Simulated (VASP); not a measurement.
# Ga2BAs3 (Cmmm) in VASP: single point with PBE

Aim: the single point of Ga2BAs3 with PBE.

Program: VASP 6.6.1. These are calculated values, not measurements. Logs are shortened: lines on timing, memory, paths and dates and some standing lists are left out, and cuts for length are marked.

## (1) The cell of the first run

It takes space group Cmmm (No. 65, orthorhombic). The conventional cell has a = 6.201 Å, b = 8.531 Å, c = 4.983 Å, α = 90.00°, β = 90.00°, γ = 90.00°. Ga (site symmetry 2/m) has 6 As at 2.64 to 2.94 Å and 2 Ga at 3.10 Å and 4 B at 3.63 Å within 3.7 Å. Within 2.6 Å of B (site symmetry mmm) lie 2 As at 1.92 Å. Within 2.6 Å of As (site symmetry m2m) lie 1 B at 1.92 Å. Within 3.5 Å of As (site symmetry mmm) lie 4 Ga at 2.64 Å and 4 As at 3.42 Å.

The cell was generated, and may not be a known phase.

## (2) Single point, PBE

INCAR reads:

```
SYSTEM = Ga2BAs3
  PREC = Accurate
  ENCUT = 500
  EDIFF = 1E-6
  ISMEAR = 0
  SIGMA = 0.2
  LREAL = .FALSE.
  LASPH = .TRUE.
  NELM = 120
  ALGO = Normal
  ISIF = 2
  LWAVE = .FALSE.
  LCHARG = .FALSE.
  GGA = PE
  NBANDS = 31
  GGA_COMPAT = .FALSE.
```

KPOINTS reads:

```
regular mesh
0
G
  4 4 4
  0 0 0
```

POSCAR reads:

```
Ga2BAs3
1.0
    3.1006358615     -4.2652780820      0.0000000000
    3.1006358615      4.2652780820      0.0000000000
    0.0000000000      0.0000000000      4.9833819939
Ga B As
2 1 3
Direct
    0.0000000000      0.5000000000      0.5000000000
    0.5000000000      0.0000000000      0.5000000000
    0.5000000000      0.5000000000      0.0000000000
    0.2744060451      0.7255939549      0.0000000000
    0.7255939549      0.2744060451      0.0000000000
    0.0000000000      0.0000000000      0.5000000000
```

Potentials or basis: VASP PAW PBE potentials, release 64 (Ga_d, B, As).

Started as:

```
cat potpaw_PBE.64/Ga_d/POTCAR potpaw_PBE.64/B/POTCAR potpaw_PBE.64/As/POTCAR > POTCAR
mpirun -np 1 vasp_std > vasp.out
```

OUTCAR:

```text
SYSTEM = Ga2BAs3
   PREC = Accurate
   ENCUT = 500
   EDIFF = 1E-6
   ISMEAR = 0
   LREAL = .FALSE.
   LASPH = .TRUE.
   NELM = 120
   ISIF = 2
   GGA = PE

 ion  position               nearest neighbor table
   1  0.000  0.500  0.500-   6 2.64   6 2.64
   2  0.500  0.000  0.500-   6 2.64   6 2.64
   3  0.500  0.500  0.000-   4 1.92   5 1.92
   4  0.274  0.726  0.000-   3 1.92
   5  0.726  0.274  0.000-   3 1.92
   6  0.000  0.000  0.500-   1 2.64   2 2.64   1 2.64   2 2.64

  LATTYP: Found a base centered orthorhombic cell.
 ALAT       =     6.2012717230
 B/A-ratio  =     1.3756139942
 C/A-ratio  =     0.8036064563

  Lattice vectors:

 A1 = (   3.1006358615,  -4.2652780820,   0.0000000000)
 A2 = (   3.1006358615,   4.2652780820,   0.0000000000)
 A3 = (   0.0000000000,   0.0000000000,   4.9833819939)

Analysis of symmetry for initial positions (statically):
=====================================================================
 Subroutine PRICEL returns:
 Original cell was already a primitive cell.

 Routine SETGRP: Setting up the symmetry group for a
 base centered orthorhombic supercell.

 Subroutine GETGRP returns: Found  8 space group operations
 (whereof  8 operations were pure point group operations)
 out of a pool of  8 trial point group operations.

The static configuration has the point symmetry D_2h.

Analysis of symmetry for dynamics (positions and initial velocities):
=====================================================================
 Subroutine PRICEL returns:
 Original cell was already a primitive cell.

 Routine SETGRP: Setting up the symmetry group for a
 base centered orthorhombic supercell.

 Subroutine GETGRP returns: Found  8 space group operations
 (whereof  8 operations were pure point group operations)
 out of a pool of  8 trial point group operations.

The dynamic configuration has the point symmetry D_2h.

 Subroutine INISYM returns: Found  8 space group operations
 (whereof  8 operations are pure point group operations),
 and found     1 'primitive' translations

----------------------------------------------------------------------------------------

                                     Primitive cell

  volume of cell :     131.8112

  direct lattice vectors                    reciprocal lattice vectors
     3.100635861 -4.265278082  0.000000000     0.161257246 -0.117225651  0.000000000
     3.100635861  4.265278082  0.000000000     0.161257246  0.117225651  0.000000000
     0.000000000  0.000000000  4.983381994     0.000000000  0.000000000  0.200666937

  length of vectors
     5.273190672  5.273190672  4.983381994     0.199363368  0.199363368  0.200666937

  position of ions in fractional coordinates (direct lattice)
     0.000000000  0.500000000  0.500000000
     0.500000000  0.000000000  0.500000000
     0.500000000  0.500000000  0.000000000
     0.274406045  0.725593955  0.000000000
     0.725593955  0.274406045  0.000000000
     0.000000000  0.000000000  0.500000000

  ion indices of the primitive-cell ions
   primitive index   ion index
                 1           1
                 2           2
                 3           3
                 4           4
                 5           5
                 6           6

----------------------------------------------------------------------------------------

 KPOINTS: regular mesh

Automatic generation of k-mesh.
 Grid dimensions read from file:
 generate k-points for:    4    4    4

 Generating k-lattice:

  Cartesian coordinates                     Fractional coordinates (reciprocal lattice)
     0.040314312 -0.029306413  0.000000000     0.250000000  0.000000000  0.000000000
     0.040314312  0.029306413  0.000000000     0.000000000  0.250000000  0.000000000
     0.000000000  0.000000000  0.050166734     0.000000000  0.000000000  0.250000000

  Length of vectors
     0.049840842  0.049840842  0.050166734

  Shift w.r.t. Gamma in fractional coordinates (k-lattice)
     0.000000000  0.000000000  0.000000000

 Subroutine IBZKPT returns following result:
 ===========================================

 Found     21 irreducible k-points:

 Following reciprocal coordinates:
            Coordinates               Weight
  0.000000  0.000000  0.000000      1.000000
  0.250000  0.000000  0.000000      4.000000
  0.500000  0.000000  0.000000      2.000000
  0.250000  0.250000  0.000000      2.000000
  0.500000  0.250000  0.000000      4.000000
 -0.250000  0.250000  0.000000      2.000000
[... 13 lines left out ...]
 -0.250000  0.250000  0.500000      2.000000
  0.500000  0.500000  0.500000      1.000000
   k-points           NKPTS =     21   k-points in BZ     NKDIM =     21   number of bands    NBANDS=     31
   number of dos      NEDOS =    301   number of ions     NIONS =      6
   total plane-waves  NPLWV =  57600
   dimension x,y,z NGX =    40 NGY =   40 NGZ =   36
   dimension x,y,z NGXF=    80 NGYF=   80 NGZF=   72
   ions per type =               2   1   3
   NGX,Y,Z   is equivalent  to a cutoff of  12.61, 12.61, 12.01 a.u.
   NGXF,Y,Z  is equivalent  to a cutoff of  25.22, 25.22, 24.02 a.u.
 SYSTEM =  Ga2BAs3
   PREC   = accura    normal or accurate (medium, high low for compatibility)
   ISTART =      0    job   : 0-new  1-cont  2-samecut
   ICHARG =      2    charge: 1-file 2-atom 10-const
   ISPIN  =      1    spin polarized calculation?
   LNONCOLLINEAR =      F non collinear calculations
   LSORBIT =      F    spin-orbit coupling
   LASPH  =      T    aspherical Exc in radial PAW
   ENCUT  =  500.0 eV  36.75 Ry    6.06 a.u.   9.61  9.61  9.09*2*pi/ulx,y,z
   NELM   =    120;   NELMIN=  2; NELMDL= -5     # of ELM steps
   EDIFF  = 0.1E-05   stopping-criterion for ELM
   LREAL  =      F    real-space projection
   EDIFFG = 0.1E-04   stopping-criterion for IOM
   NSW    =      0    number of steps for IOM
   IBRION =     -1    ionic relax: 0-MD 1-quasi-New 2-CG
   NFREE  =      0    steps in history (QN), initial steepest desc. (CG)
   ISIF   =      2    stress and relaxation
   ISYM   =      2    0-nonsym 1-usesym 2-fastsym
   POTIM  = 0.5000    time-step for ionic-motion
   TEBEG  =    0.0;   TEEND  =   0.0 temperature during run
   PSTRESS=    0.0 pullay stress
   NELECT =      44.0000    total number of electrons
   NUPDOWN=      -1.0000    fix difference up-down
   EMIN   =  10.00;   EMAX   =-10.00  energy-range for DOS
   EFERMI =   0.00;   METHOD = LEGACY
   ISMEAR =     0;   SIGMA  =   0.20  broadening in eV -4-tet -1-fermi 0-gaus
   EFERMI_NEDOS =   21; number of points for ismear=-14 and -15
   IALGO  =     38    algorithm
   IMIX   =      4    mixing-type and parameters
     AMIX     =   0.40;   BMIX     =  1.00
     AMIX_MAG =   1.60;   BMIX_MAG =  1.00
  volume/ion in A,a.u.               =      21.97       148.25
  Fermi-wavevector in a.u.,A,eV,Ry     =   1.135642  2.146053 17.547214  1.289684
  Thomas-Fermi vector in A             =   2.272347
   LORBIT       =      0    0 simple, 1 ext, 2 COOP (PROOUT), +10 PAW based schemes
   GGA     = PE    functional components
   LHFCALC =     F    Hartree Fock is set to
   AEXX    =    0.0000 exact exchange contribution
   IVDW    =     0    specifies the selected vdW correction
   LEPSILON=     F    determine dielectric tensor
   LRPA    =     F    only Hartree local field effects (RPA)
 non-spin polarized calculation
 Gauss-broadening in eV      SIGMA  =   0.20
  energy-cutoff  :      500.00
  volume of cell :      131.81
 maximum number of plane-waves:      3371
 NGX is ok and might be reduce to    40

 number of electron      44.0000011 magnetization

 Free energy of the ion-electron system (eV)
  ---------------------------------------------------
  ext. energy  EPLUGINS =         0.00000000
  ---------------------------------------------------
  free energy    TOTEN  =       -23.42113600 eV

  energy without entropy =      -23.36853531  energy(sigma->0) =      -23.39483566

 E-fermi :   3.4668     XC(G=0):  -9.5141

 val. band max:        3.4332916692   @ k =   0.2500   0.2500   0.2500
 cond. band min:       3.4704167452   @ k =   0.2500   0.0000   0.5000
 fundamental gap:      0.0371250760
 Fermi energy:         3.4667715249

 k-point     1 :       0.0000    0.0000    0.0000
  band No.  band energies     occupation
      1     -11.4025      2.00000
      2     -11.3732      2.00000
      3     -11.3445      2.00000
      4     -11.3071      2.00000
      5     -11.2762      2.00000
      6     -11.2755      2.00000
[... 23 lines left out ...]
     30       9.3188      0.00000
     31      10.2645      0.00000

 k-point     2 :       0.2500    0.0000    0.0000
  band No.  band energies     occupation
      1     -11.3710      2.00000
      2     -11.3508      2.00000
      3     -11.3336      2.00000
      4     -11.2977      2.00000
      5     -11.2845      2.00000
      6     -11.2829      2.00000
[... 23 lines left out ...]
     30       9.1644      0.00000
     31      10.2007      0.00000

 k-point     3 :       0.5000    0.0000    0.0000
  band No.  band energies     occupation
      1     -11.3200      2.00000
      2     -11.3081      2.00000
      3     -11.3077      2.00000
      4     -11.3077      2.00000
      5     -11.3061      2.00000
      6     -11.2875      2.00000
[... 23 lines left out ...]
     30       8.6278      0.00000
     31       8.7221      0.00000

 k-point     4 :       0.2500    0.2500    0.0000
  band No.  band energies     occupation
      1     -11.3280      2.00000
      2     -11.3085      2.00000
      3     -11.3074      2.00000
      4     -11.3073      2.00000
      5     -11.3066      2.00000
      6     -11.2801      2.00000
[... 533 lines left out ...]
     30       8.6623      0.00000
     31       8.9247      0.00000

 k-point    20 :      -0.2500    0.2500    0.5000
  band No.  band energies     occupation
      1     -11.3732      2.00000
      2     -11.3683      2.00000
      3     -11.3623      2.00000
      4     -11.2822      2.00000
      5     -11.2773      2.00000
      6     -11.2715      2.00000
[... 23 lines left out ...]
     30       9.4239      0.00000
     31       9.6669      0.00000

 k-point    21 :       0.5000    0.5000    0.5000
  band No.  band energies     occupation
      1     -11.3717      2.00000
      2     -11.3710      2.00000
      3     -11.3312      2.00000
      4     -11.2765      2.00000
      5     -11.2746      2.00000
      6     -11.2704      2.00000
[... 23 lines left out ...]
     30       8.9555      0.00000
     31       9.4746      0.00000

------------------------ aborting loop because EDIFF is reached ----------------------------------------

  FORCE on cell =-STRESS in cart. coord.  units (eV):
  Direction    XX          YY          ZZ          XY          YZ          ZX
  --------------------------------------------------------------------------------------
  -------------------------------------------------------------------------------------
  Total        0.3261941      0.3604111      0.6144197      0.0000000      0.0000000      0.0000000
  in kB        3.9649198      4.3808302      7.4683285      0.0000000      0.0000000      0.0000000
  external PRESSURE =       5.2713595 kB  Pullay stress =       0.0000000 kB

 VOLUME and BASIS-vectors are now :
 -----------------------------------------------------------------------------
  energy-cutoff  :      500.00
  volume of cell :      131.81
      direct lattice vectors                 reciprocal lattice vectors
     3.100635861 -4.265278082  0.000000000     0.161257246 -0.117225651  0.000000000
     3.100635861  4.265278082  0.000000000     0.161257246  0.117225651  0.000000000
     0.000000000  0.000000000  4.983381994     0.000000000  0.000000000  0.200666937

 POSITION                                       TOTAL-FORCE (eV/Angst)
 -----------------------------------------------------------------------------------
      1.55032      2.13264      2.49169         0.000000      0.000000      0.000000
      1.55032     -2.13264      2.49169        -0.000000     -0.000000      0.000000
      3.10064      0.00000      0.00000         0.000000      0.000000      0.000000
      3.10064      1.92444      0.00000         0.000000      0.098618      0.000000
      3.10064     -1.92444      0.00000         0.000000     -0.098618      0.000000
      0.00000      0.00000      2.49169         0.000000      0.000000      0.000000
 -----------------------------------------------------------------------------------
    total drift:                               -0.000000      0.000000     -0.000000

  FREE ENERGIE OF THE ION-ELECTRON SYSTEM (eV)
  ---------------------------------------------------
  free  energy   TOTEN  =       -23.4211360031 eV

  energy  without entropy=      -23.3685353076  energy(sigma->0) =      -23.39483566
```

It took 75 s on 1 thread of Intel Xeon (Emerald Rapids), shared host; peak memory 0.26 GiB.

Results:

```
Free energy            : -23.4211 eV
Pressure               : 0.5 GPa
Largest force          : 0.099 eV/Å
Band gap on the k mesh : zero (bands 22 and 23 overlap by 2.25 eV)
```

Forces on the atoms (eV/Å):
```
Ga   0.000  0.000  0.000
Ga   0.000  0.000  0.000
B    0.000  0.000  0.000
As   0.000  0.099  0.000
As   0.000 -0.099  0.000
As   0.000  0.000  0.000
```

Levels at points of the mesh, in eV from the Fermi level:
```tsv
k point	band 19	band 20	band 21	band 22	band 23	band 24	band 25	band 26
(0.00, 0.00, 0.00)	-2.92	-1.52	-0.64	-0.42	-0.21	0.21	1.05	2.08
(0.50, 0.00, 0.00)	-2.82	-2.57	-1.44	-0.69	0.44	1.73	2.08	2.30
(0.50, 0.50, 0.00)	-2.05	-2.03	-0.98	-0.56	1.48	1.74	2.20	2.28
(0.00, 0.00, 0.50)	-2.88	-2.55	-1.19	-0.95	-0.73	0.26	2.65	3.64
(0.50, 0.00, 0.50)	-1.51	-1.07	-1.05	0.17	0.42	2.15	2.28	3.31
(0.50, 0.50, 0.50)	-2.72	-0.09	0.43	1.52	2.20	2.48	2.78	3.27
```

The gap in the log of VASP goes by the Fermi energy; the results here count the filled bands.